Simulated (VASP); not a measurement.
# BaTe in VASP: a series of runs

Runs on BaTe. Level: PBE. Tasks: single point.

Program: VASP 6.6.1. These are calculated values, not measurements. Logs are shortened: lines on timing, memory, paths and dates and some standing lists are left out, and cuts for length are marked.

## (1) The cell of the first run

Symmetry: Fm-3m, No. 225, cubic system. The conventional cell has a = 6.820 Å, b = 6.820 Å, c = 6.820 Å, α = 90.00°, β = 90.00°, γ = 90.00°. Ba (site symmetry m-3m) has 6 Te at 3.41 Å within 4.5 Å. Te (site symmetry m-3m) has 6 Ba at 3.41 Å within 4.5 Å.

## (2) Single point, PBE

INCAR

```
SYSTEM = BaTe
PREC = Accurate
ENCUT = 520
EDIFF = 1E-6
ISMEAR = -1
SIGMA = 0.05
LREAL = .False.
LASPH = .True.
NELM = 80
ALGO = Normal
ISIF = 2
LWAVE = .False.
LCHARG = .False.
GGA = PE
NBANDS = 15
```

KPOINTS

```
regular mesh
0
Gamma
  8 8 8
  0 0 0
```

POSCAR

```
BaTe
1.0
    0.0000000000      3.4100000000      3.4100000000
    3.4100000000      0.0000000000      3.4100000000
    3.4100000000      3.4100000000      0.0000000000
Ba Te
1 1
Direct
    0.0000000000      0.0000000000      0.0000000000
    0.5000000000      0.5000000000      0.5000000000
```

Potentials or basis: VASP PAW PBE potentials, release 64 (Ba_sv, Te).

The run is started by

```console
$ cat potpaw_PBE.64/Ba_sv/POTCAR potpaw_PBE.64/Te/POTCAR > POTCAR
$ mpirun -np 1 vasp_std > vasp.out
```

OUTCAR:

```text
SYSTEM = BaTe
   PREC = Accurate
   ENCUT = 520
   EDIFF = 1E-6
   ISMEAR = -1
   LREAL = .False.
   LASPH = .True.
   NELM = 80
   ISIF = 2
   GGA = PE

 ion  position               nearest neighbor table
   1  0.000  0.000  0.000-   2 3.41   2 3.41   2 3.41   2 3.41   2 3.41   2 3.41
   2  0.500  0.500  0.500-   1 3.41   1 3.41   1 3.41   1 3.41   1 3.41   1 3.41

  LATTYP: Found a face centered cubic cell.
 ALAT       =     6.8200000000

  Lattice vectors:

 A1 = (   0.0000000000,   3.4100000000,   3.4100000000)
 A2 = (   3.4100000000,   0.0000000000,   3.4100000000)
 A3 = (   3.4100000000,   3.4100000000,   0.0000000000)

Analysis of symmetry for initial positions (statically):
=====================================================================
 Subroutine PRICEL returns:
 Original cell was already a primitive cell.

 Routine SETGRP: Setting up the symmetry group for a
 face centered cubic supercell.

 Subroutine GETGRP returns: Found 48 space group operations
 (whereof 48 operations were pure point group operations)
 out of a pool of 48 trial point group operations.

The static configuration has the point symmetry O_h .

Analysis of symmetry for dynamics (positions and initial velocities):
=====================================================================
 Subroutine PRICEL returns:
 Original cell was already a primitive cell.

 Routine SETGRP: Setting up the symmetry group for a
 face centered cubic supercell.

 Subroutine GETGRP returns: Found 48 space group operations
 (whereof 48 operations were pure point group operations)
 out of a pool of 48 trial point group operations.

The dynamic configuration has the point symmetry O_h .

 Subroutine INISYM returns: Found 48 space group operations
 (whereof 48 operations are pure point group operations),
 and found     1 'primitive' translations

----------------------------------------------------------------------------------------

                                     Primitive cell

  volume of cell :      79.3036

  direct lattice vectors                    reciprocal lattice vectors
     0.000000000  3.410000000  3.410000000    -0.146627566  0.146627566  0.146627566
     3.410000000  0.000000000  3.410000000     0.146627566 -0.146627566  0.146627566
     3.410000000  3.410000000  0.000000000     0.146627566  0.146627566 -0.146627566

  length of vectors
     4.822468248  4.822468248  4.822468248     0.253966394  0.253966394  0.253966394

  position of ions in fractional coordinates (direct lattice)
     0.000000000  0.000000000  0.000000000
     0.500000000  0.500000000  0.500000000

  ion indices of the primitive-cell ions
   primitive index   ion index
                 1           1
                 2           2

----------------------------------------------------------------------------------------

 KPOINTS: regular mesh

Automatic generation of k-mesh.
 Grid dimensions read from file:
 generate k-points for:    8    8    8

 Generating k-lattice:

  Cartesian coordinates                     Fractional coordinates (reciprocal lattice)
    -0.018328446  0.018328446  0.018328446     0.125000000  0.000000000  0.000000000
     0.018328446 -0.018328446  0.018328446     0.000000000  0.125000000  0.000000000
     0.018328446  0.018328446 -0.018328446     0.000000000  0.000000000  0.125000000

  Length of vectors
     0.031745799  0.031745799  0.031745799

  Shift w.r.t. Gamma in fractional coordinates (k-lattice)
     0.000000000  0.000000000  0.000000000

 Subroutine IBZKPT returns following result:
 ===========================================

 Found     29 irreducible k-points:

 Following reciprocal coordinates:
            Coordinates               Weight
  0.000000  0.000000  0.000000      1.000000
  0.125000  0.000000  0.000000      8.000000
  0.250000  0.000000  0.000000      8.000000
  0.375000  0.000000  0.000000      8.000000
  0.500000  0.000000  0.000000      4.000000
  0.125000  0.125000  0.000000      6.000000
[... 16 lines left out ...]
  0.500000  0.250000  0.125000     48.000000
 -0.375000  0.250000  0.125000     24.000000
 [... further k-points ...]
   k-points           NKPTS =     29   k-points in BZ     NKDIM =     29   number of bands    NBANDS=     15
   number of dos      NEDOS =    301   number of ions     NIONS =      2
   total plane-waves  NPLWV =  46656
   dimension x,y,z NGX =    36 NGY =   36 NGZ =   36
   dimension x,y,z NGXF=    72 NGYF=   72 NGZF=   72
   ions per type =               1   1
   NGX,Y,Z   is equivalent  to a cutoff of  12.41, 12.41, 12.41 a.u.
   NGXF,Y,Z  is equivalent  to a cutoff of  24.82, 24.82, 24.82 a.u.
 SYSTEM =  BaTe
   PREC   = accura    normal or accurate (medium, high low for compatibility)
   ISTART =      0    job   : 0-new  1-cont  2-samecut
   ICHARG =      2    charge: 1-file 2-atom 10-const
   ISPIN  =      1    spin polarized calculation?
   LNONCOLLINEAR =      F non collinear calculations
   LSORBIT =      F    spin-orbit coupling
   LASPH  =      T    aspherical Exc in radial PAW
   ENCUT  =  520.0 eV  38.22 Ry    6.18 a.u.   8.97  8.97  8.97*2*pi/ulx,y,z
   NELM   =     80;   NELMIN=  2; NELMDL= -5     # of ELM steps
   EDIFF  = 0.1E-05   stopping-criterion for ELM
   LREAL  =      F    real-space projection
   EDIFFG = 0.1E-04   stopping-criterion for IOM
   NSW    =      0    number of steps for IOM
   IBRION =     -1    ionic relax: 0-MD 1-quasi-New 2-CG
   NFREE  =      0    steps in history (QN), initial steepest desc. (CG)
   ISIF   =      2    stress and relaxation
   ISYM   =      2    0-nonsym 1-usesym 2-fastsym
   POTIM  = 0.5000    time-step for ionic-motion
   TEBEG  =    0.0;   TEEND  =   0.0 temperature during run
   PSTRESS=    0.0 pullay stress
   NELECT =      16.0000    total number of electrons
   NUPDOWN=      -1.0000    fix difference up-down
   EMIN   =  10.00;   EMAX   =-10.00  energy-range for DOS
   EFERMI =   0.00;   METHOD = LEGACY
   ISMEAR =    -1;   SIGMA  =   0.05  broadening in eV -4-tet -1-fermi 0-gaus
   EFERMI_NEDOS =   21; number of points for ismear=-14 and -15
   IALGO  =     38    algorithm
   IMIX   =      4    mixing-type and parameters
     AMIX     =   0.40;   BMIX     =  1.00
     AMIX_MAG =   1.60;   BMIX_MAG =  1.00
  volume/ion in A,a.u.               =      39.65       267.58
  Fermi-wavevector in a.u.,A,eV,Ry     =   0.960175  1.814468 12.543704  0.921936
  Thomas-Fermi vector in A             =   2.089436
   LORBIT       =      0    0 simple, 1 ext, 2 COOP (PROOUT), +10 PAW based schemes
   GGA     = PE    functional components
   LHFCALC =     F    Hartree Fock is set to
   AEXX    =    0.0000 exact exchange contribution
   IVDW    =     0    specifies the selected vdW correction
   LEPSILON=     F    determine dielectric tensor
   LRPA    =     F    only Hartree local field effects (RPA)
 non-spin polarized calculation
  energy-cutoff  :      520.00
  volume of cell :       79.30
 maximum number of plane-waves:      2150
   NGX = 17   NGY = 17   NGZ = 17

 number of electron      16.0000000 magnetization

 Free energy of the ion-electron system (eV)
  ---------------------------------------------------
  ext. energy  EPLUGINS =         0.00000000
  ---------------------------------------------------
  free energy    TOTEN  =        -8.51283358 eV

  energy without entropy =       -8.51283355  energy(sigma->0) =       -8.51283357

 E-fermi :   3.4634     XC(G=0):  -8.5643

 val. band max:        2.7956917970   @ k =   0.0000   0.0000   0.0000
 cond. band min:       4.1243800399   @ k =   0.5000   0.5000   0.0000
 fundamental gap:      1.3286882429
 Fermi energy:         3.4633952417

 k-point     1 :       0.0000    0.0000    0.0000
  band No.  band energies     occupation
      1     -24.0336      2.00000
      2      -9.2066      2.00000
      3      -9.2066      2.00000
      4      -9.2066      2.00000
      5      -6.9312      2.00000
      6       2.7957      2.00000
      7       2.7957      2.00000
      8       2.7957      2.00000
      9       5.6585      0.00000
     10       5.6585      0.00000
     11       5.6585      0.00000
     12       6.0235      0.00000
     13       6.3622      0.00000
     14       6.3622      0.00000
     15       9.7743      0.00000

 k-point     2 :       0.1250    0.0000    0.0000
  band No.  band energies     occupation
      1     -24.0306      2.00000
      2      -9.3192      2.00000
      3      -9.2086      2.00000
      4      -9.2086      2.00000
      5      -6.7689      2.00000
      6       2.2327      2.00000
      7       2.5158      2.00000
      8       2.5158      2.00000
      9       5.7135      0.00000
     10       5.8732      0.00000
     11       5.8732      0.00000
     12       6.7108      0.00000
     13       6.8714      0.00000
     14       6.8714      0.00000
     15      10.3171      0.00000

 k-point     3 :       0.2500    0.0000    0.0000
  band No.  band energies     occupation
      1     -24.0234      2.00000
      2      -9.5481      2.00000
      3      -9.2134      2.00000
      4      -9.2134      2.00000
      5      -6.4121      2.00000
      6       1.2983      2.00000
      7       2.0123      2.00000
      8       2.0123      2.00000
      9       5.9120      0.00000
     10       6.4414      0.00000
     11       6.4414      0.00000
     12       8.0182      0.00000
     13       8.0912      0.00000
     14       8.0912      0.00000
     15      11.3516      0.00000
[... 343 lines left out ...]
 k-point    23 :       0.5000    0.2500    0.1250
  band No.  band energies     occupation
      1     -24.0122      2.00000
      2      -9.6458      2.00000
      3      -9.3133      2.00000
      4      -9.2457      2.00000
      5      -6.2290      2.00000
      6       0.8457      2.00000
      7       1.6428      2.00000
      8       1.9231      2.00000
      9       5.8430      0.00000
     10       7.4914      0.00000
     11       7.8089      0.00000
     12       8.0107      0.00000
     13       8.6829      0.00000
     14      10.4924      0.00000
     15      10.7708      0.00000

 k-point    24 :      -0.3750    0.2500    0.1250
  band No.  band energies     occupation
      1     -24.0097      2.00000
      2      -9.6800      2.00000
      3      -9.3166      2.00000
      4      -9.2593      2.00000
      5      -6.1766      2.00000
      6       0.8006      2.00000
      7       1.6600      2.00000
      8       1.6616      2.00000
      9       6.5242      0.00000
     10       6.8188      0.00000
     11       8.2020      0.00000
     12       8.5568      0.00000
     13       9.0968      0.00000
     14       9.9357      0.00000
     15      11.1708      0.00000

 [... further k-points ...]

------------------------ aborting loop because EDIFF is reached ----------------------------------------

  FORCE on cell =-STRESS in cart. coord.  units (eV):
  Direction    XX          YY          ZZ          XY          YZ          ZX
  --------------------------------------------------------------------------------------
  -------------------------------------------------------------------------------------
  Total        2.0992013      2.0992013      2.0992013      0.0000000      0.0000000     -0.0000000
  in kB       42.4103196     42.4103196     42.4103196      0.0000000      0.0000000     -0.0000000
  external PRESSURE =      42.4103196 kB  Pullay stress =       0.0000000 kB

 VOLUME and BASIS-vectors are now :
 -----------------------------------------------------------------------------
  energy-cutoff  :      520.00
  volume of cell :       79.30
      direct lattice vectors                 reciprocal lattice vectors
     0.000000000  3.410000000  3.410000000    -0.146627566  0.146627566  0.146627566
     3.410000000  0.000000000  3.410000000     0.146627566 -0.146627566  0.146627566
     3.410000000  3.410000000  0.000000000     0.146627566  0.146627566 -0.146627566

 POSITION                                       TOTAL-FORCE (eV/Angst)
 -----------------------------------------------------------------------------------
      0.00000      0.00000      0.00000         0.000000     -0.000000     -0.000000
      3.41000      3.41000      3.41000        -0.000000      0.000000      0.000000
 -----------------------------------------------------------------------------------
    total drift:                                0.000000      0.000000      0.000000

  FREE ENERGIE OF THE ION-ELECTRON SYSTEM (eV)
  ---------------------------------------------------
  free  energy   TOTEN  =        -8.5128335825 eV

  energy  without entropy=       -8.5128335483  energy(sigma->0) =       -8.51283357
```

It took 15 s on 1 thread of AMD EPYC 9R45 (Zen 5), shared host; peak memory 0.19 GiB.

Results:

| Quantity | Value |
| --- | --- |
| Free energy | -8.5128 eV |
| Pressure | 4.2 GPa |
| Band gap on the k mesh | 1.33 eV (least direct gap 1.71 eV) |

Caveat: the cell stands under pressure; spin-orbit coupling is left out, which moves the levels of the heavy elements. A k mesh can miss the band edges.

(Continued in part 2 of 3.)
